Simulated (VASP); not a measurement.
TaSBr:

```
CELL_PARAMETERS angstrom
3.21810 0.00000 0.00000
0.00000 3.21810 0.00000
0.00000 0.00000 8.47332
ATOMIC_POSITIONS crystal
Ta 0.00000 0.00000 0.50000
S 0.50000 0.50000 0.50000
Br 0.50000 0.50000 0.00000
```

The cell was generated, and may not be a known phase.

| Item | Value |
| --- | --- |
| Program | VASP 6.6.1 |
| Task | relaxation of cell and atoms |
| Functional | PBE |
| Potentials or basis | VASP PAW PBE potentials, release 64 (Ta_sv_GW, S, Br) |
| Cutoff | 500 eV |
| k mesh | 6 × 6 × 2 |
| Occupations | gaussian, width 0.1 eV |
| Spin | collinear spin |
| Starting moments | [1.0, 0.0, 0.0] μB |

At the start: pressure 10.6 GPa; volume 29.25 Å³/atom.

Question: How do energy, volume and symmetry change on relaxing?

Answer: Over 8 steps the energy falls by 197.9 meV/atom and the volume is 26.98 Å³/atom (-7.8 %); space group P4/mmm (No. 123, to 0.1 Å) before and after; moment 1.50 μB per cell.

Step by step:
| step | energy change (eV) | largest force (eV/Å) | pressure (GPa) | volume (Å³) |
| --- | --- | --- | --- | --- |
| 1 | 0.0000 | 0.0000 | 10.63 | 87.75 |
| 2 | 0.3067 | 0.0000 | -7.93 | 113.85 |
| 3 | -0.4685 | 0.0000 | -1.34 | 97.69 |
| 4 | -0.4707 | 0.0000 | -0.87 | 97.11 |
| 5 | -0.4708 | 0.0000 | -0.69 | 96.92 |
| 6 | -0.4900 | 0.0000 | -0.69 | 95.32 |
| 7 | -0.5448 | 0.0000 | -0.63 | 90.53 |
| 8 | -0.5937 | 0.0000 | 0.07 | 80.94 |

Final structure:
```cif
data_structure
_symmetry_space_group_name_H-M 'P 1'
_symmetry_Int_Tables_number 1
_cell_length_a 3.3940
_cell_length_b 3.3940
_cell_length_c 7.0266
_cell_angle_alpha 90.000
_cell_angle_beta 90.000
_cell_angle_gamma 90.000
_cell_volume 80.94
loop_
_atom_site_label
_atom_site_type_symbol
_atom_site_fract_x
_atom_site_fract_y
_atom_site_fract_z
_atom_site_occupancy
Ta1 Ta 0.00000 0.00000 0.50000 1
S1 S 0.50000 0.50000 0.50000 1
Br1 Br 0.50000 0.50000 0.00000 1
```

Caveat: the k points lie up to 0.45 Å⁻¹ apart in the final cell; a cell axis changed by over 15 % at a fixed basis, so the end point is rough; this functional lacks dispersion, which binds layers or chains, so the pressure and a relaxed spacing across them are unreliable.

Time and hardware: the PBE cell relaxation behind this (3 atoms in its input) took 4 min of wall time on one MPI rank of Intel Xeon 6975P-C (Granite Rapids). Launch command: `mpirun -np 1 vasp_std > vasp.out`. The host was shared with other jobs.
